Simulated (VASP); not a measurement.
# TiO2 in VASP: further runs, part 2 of 2

VASP 6.6.1. The steps go on from the part before.

### 3 Single point, PBE+U (atoms shifted along a free coordinate)

File INCAR:

```
SYSTEM = TiO2
PREC = Accurate ; ENCUT = 520
EDIFF = 1E-6 ; ISMEAR = 0
SIGMA = 0.05 ; LREAL = .False.
LASPH = .True. ; NELM = 150
ALGO = Normal ; ISIF = 2
LWAVE = .False. ; LCHARG = .False.
LMAXMIX = 4 ; LDAU = .True.
LDAUTYPE = 2 ; LDAUL = 2 -1
LDAUU = 4 0 ; LDAUJ = 0 0
LDAUPRINT = 1 ; GGA = PE
NBANDS = 33
```

File KPOINTS:

```
regular mesh
0
Gamma
  6 6 6
  0 0 0
```

File POSCAR:

```
TiO2
1.0
    2.7418066933     -2.7418828846     -0.0204594682
    2.7418066933      2.7418828846     -0.0204594682
   -2.7046110895      0.0000000000      4.9872511229
Ti O
2 4
Direct
    0.1250069486      0.8749930514      0.2500000000
    0.8749930514      0.1250069486      0.7500000000
    0.3148847788      0.0649080541      0.6297792795
    0.6851152212      0.9350919459      0.3702207205
    0.9350919459      0.6851152212      0.8702207205
    0.0649080541      0.3148847788      0.1297792795
```

Potentials or basis: VASP PAW PBE potentials, release 64 (Ti_sv, O).

Run with:

```sh
> cat potpaw_PBE.64/Ti_sv/POTCAR potpaw_PBE.64/O/POTCAR > POTCAR
> mpirun -np 1 vasp_std > vasp.out
```

Wall time 2.8 min (1 thread of AMD EPYC 7R13, shared host); peak memory 0.26 GiB.

It converged, with:

| Item | Value |
| --- | --- |
| Free energy | -47.7576 eV |
| Pressure | 6.0 GPa |
| Largest force | 2.854 eV/Å |
| Band gap on the k mesh | 2.67 eV (least direct gap 2.88 eV) |

Forces in eV/Å, atoms in the order of the input:
```
Ti   0.000  0.000  0.000
Ti   0.000  0.000  0.000
O    0.021  0.000  2.854
O   -0.021  0.000 -2.854
O   -0.021  0.000 -2.854
O    0.021  0.000  2.854
```

Stress tensor (GPa, compression positive):
```
-2.30  0.00  0.19
 0.00 -2.30  0.00
 0.19  0.00 22.66
```

Levels at points of the mesh, in eV from the valence-band top:
| k point | band 21 | band 22 | band 23 | band 24 | band 25 | band 26 | band 27 | band 28 |
| --- | --- | --- | --- | --- | --- | --- | --- | --- |
| (0.00, 0.00, 0.00) | -0.44 | -0.44 | -0.43 | -0.43 | 2.67 | 3.33 | 4.58 | 4.58 |
| (0.50, 0.00, 0.00) | -1.69 | -0.85 | -0.82 | -0.42 | 3.39 | 3.70 | 3.80 | 3.85 |
| (0.50, 0.50, 0.00) | -1.61 | -1.61 | -0.58 | -0.58 | 3.44 | 3.44 | 3.86 | 3.86 |
| (0.00, 0.00, 0.50) | -0.93 | -0.93 | 0.00 | 0.00 | 2.99 | 2.99 | 4.12 | 4.12 |
| (0.50, 0.00, 0.50) | -1.69 | -0.85 | -0.82 | -0.42 | 3.39 | 3.70 | 3.80 | 3.85 |
| (0.50, 0.50, 0.50) | -1.61 | -1.61 | -0.58 | -0.58 | 3.44 | 3.44 | 3.86 | 3.86 |

Eigenvalues of the final occupation matrices:
```csv
site,spin,trace,eigenvalues
site 1 d,1,0.80,0.08 0.11 0.11 0.21 0.28
site 1 d,2,0.80,0.08 0.11 0.11 0.21 0.28
site 2 d,1,0.80,0.08 0.11 0.11 0.21 0.28
site 2 d,2,0.80,0.08 0.11 0.11 0.21 0.28
```

Caveat: the cell differs from its parent crystal (atoms shifted along a free coordinate); the stress differs along the axes, from -2 to 23 GPa; forces of over 1 eV/Å act on the atoms, so gaps and moduli don't describe the material at rest. A k mesh can miss the band edges.

### 4 Single point, PBE+U (atoms shifted along a free coordinate)

File INCAR:

```
  ALGO = Normal
  EDIFF = 1E-6
  ENCUT = 520
  GGA = PE
  ISIF = 2
  ISMEAR = 0
  LASPH = True
  LCHARG = True
  LDAU = True
  LDAUJ = 0 0
  LDAUL = 2 -1
  LDAUPRINT = 1
  LDAUTYPE = 2
  LDAUU = 4 0
  LELF = True
  LMAXMIX = 4
  LREAL = False
  LVHAR = True
  LWAVE = False
  NBANDS = 33
  NELM = 150
  PREC = Accurate
  SIGMA = 0.05
```

File KPOINTS:

```
k-points
0
Gamma
  6 6 6
```

File POSCAR:

```
TiO2
1.0
    2.7418066933     -2.7418828846     -0.0204594682
    2.7418066933      2.7418828846     -0.0204594682
   -2.7046110895      0.0000000000      4.9872511229
Ti O
2 4
Direct
    0.1250069486      0.8749930514      0.2500000000
    0.8749930514      0.1250069486      0.7500000000
    0.3210199348      0.0710432101      0.6420495915
    0.6789800652      0.9289567899      0.3579504085
    0.9289567899      0.6789800652      0.8579504085
    0.0710432101      0.3210199348      0.1420495915
```

Potentials or basis: VASP PAW PBE potentials, release 64 (Ti_sv, O).

Run with:

```sh
> cat potpaw_PBE.64/Ti_sv/POTCAR potpaw_PBE.64/O/POTCAR > POTCAR
> mpirun -np 1 vasp_std > vasp.out
```

OUTCAR:

```text
EDIFF = 1E-6
   ENCUT = 520
   GGA = PE
   ISIF = 2
   ISMEAR = 0
   LASPH = True
   LREAL = False
   NELM = 150
   PREC = Accurate

 ion  position               nearest neighbor table
   1  0.125  0.875  0.250-   3 1.95   5 1.95   4 2.01   6 2.01   4 2.01   6 2.01
   2  0.875  0.125  0.750-   4 1.95   6 1.95   5 2.01   3 2.01   5 2.01   3 2.01
   3  0.321  0.071  0.642-   1 1.95   2 2.01   2 2.01
   4  0.679  0.929  0.358-   2 1.95   1 2.01   1 2.01
[... 1148 lines left out ...]
  -------------------------------------------------------------------------------------
  Total       -1.7060148     -1.7066731      4.0383444      0.0000000      0.0000000      0.0432479
  in kB      -36.5996927    -36.6138155     86.6359201      0.0000000      0.0000000      0.9278118
  external PRESSURE =       4.4741373 kB  Pullay stress =       0.0000000 kB

 VOLUME and BASIS-vectors are now :
 -----------------------------------------------------------------------------
  energy-cutoff  :      520.00
  volume of cell :       74.68
      direct lattice vectors                 reciprocal lattice vectors
     2.741806693 -2.741882885 -0.020459468     0.183102468 -0.182356439  0.099297379
     2.741806693  2.741882885 -0.020459468     0.183102468  0.182356439  0.099297379
    -2.704611090  0.000000000  4.987251123     0.001502302  0.000000000  0.201325965

 POSITION                                       TOTAL-FORCE (eV/Angst)
 -----------------------------------------------------------------------------------
      2.06565      2.05637      1.22635         0.000000     -0.000080     -0.000000
      0.71335     -2.05637      3.71998        -0.000000      0.000080     -0.000000
     -0.66153     -0.68541      3.19404         0.010954     -0.000021      1.421088
      3.44054      0.68541      1.75229        -0.010954      0.000021     -1.421088
      2.08823     -0.68541      4.24592        -0.010954     -0.000021     -1.421088
      0.69077      0.68541      0.70042         0.010954      0.000021      1.421088
 -----------------------------------------------------------------------------------
    total drift:                               -0.000000     -0.000000      0.000000

  FREE ENERGIE OF THE ION-ELECTRON SYSTEM (eV)
  ---------------------------------------------------
  free  energy   TOTEN  =       -48.2710097602 eV

  energy  without entropy=      -48.2710097602  energy(sigma->0) =      -48.27100976
```

stdout:

```text
POSCAR found type information on POSCAR TiO
 POSCAR found :  2 types and       6 ions
 scaLAPACK will be used
 LDA part: xc-table for (Slater+PW92), standard interpolation
 POSCAR, INCAR and KPOINTS ok, starting setup
 FFT: planning ... GRIDC
 FFT: planning ... GRID_SOFT
 FFT: planning ... GRID
 WAVECAR not read
 entering main loop
```

Wall time 3.2 min (1 thread of AMD EPYC 7R13, shared host); peak memory 0.27 GiB.

What came out:

```
Free energy            : -48.2710 eV
Pressure               : 0.4 GPa
Largest force          : 1.421 eV/Å
Band gap on the k mesh : 2.69 eV (least direct gap 2.88 eV)
```

Forces in eV/Å, atoms in the order of the input:
```
Ti   0.000  0.000  0.000
Ti   0.000  0.000  0.000
O    0.011  0.000  1.421
O   -0.011  0.000 -1.421
O   -0.011  0.000 -1.421
O    0.011  0.000  1.421
```

Eigenvalues of the final occupation matrices:
| site | spin | trace | eigenvalues |
| --- | --- | --- | --- |
| site 1 d | 1 | 0.78 | 0.09 0.10 0.10 0.22 0.26 |
| site 1 d | 2 | 0.78 | 0.09 0.10 0.10 0.22 0.26 |
| site 2 d | 1 | 0.78 | 0.09 0.10 0.10 0.22 0.26 |
| site 2 d | 2 | 0.78 | 0.09 0.10 0.10 0.22 0.26 |

Caveat: the cell differs from its parent crystal (atoms shifted along a free coordinate); the stress differs along the axes, from -4 to 9 GPa; forces of over 1 eV/Å act on the atoms, so gaps and moduli don't describe the material at rest.

### 5 Summary

| cell | gap on the mesh (eV) | pressure (GPa) | largest force (eV/Å) |
| --- | --- | --- | --- |
| as given, atomic positions A | 2.01 | -8.7 | 1.48 |
| as given, atomic positions B | 2.67 | 6.0 | 2.85 |
| as given, atomic positions C | 2.69 | 0.4 | 1.42 |

Alike in all rows: task single point; level PBE+U; potentials or basis VASP PAW PBE potentials, release 64 (Ti_sv, O); no spin polarisation; Ti d U = 4.0 eV; k mesh 6 × 6 × 6; cutoff (eV) 520; smearing gaussian 0.05 eV.

Caveats: forces of over 1 eV/Å act on the atoms, so gaps and moduli don't describe the material at rest; the stress differs along the axes, from -18 to -4 GPa (at least some runs); the stress differs along the axes, from -2 to 23 GPa (at least some runs); the stress differs along the axes, from -4 to 9 GPa (at least some runs).

Total energies depend on the potentials used, so only differences within one code and one set of settings carry meaning.
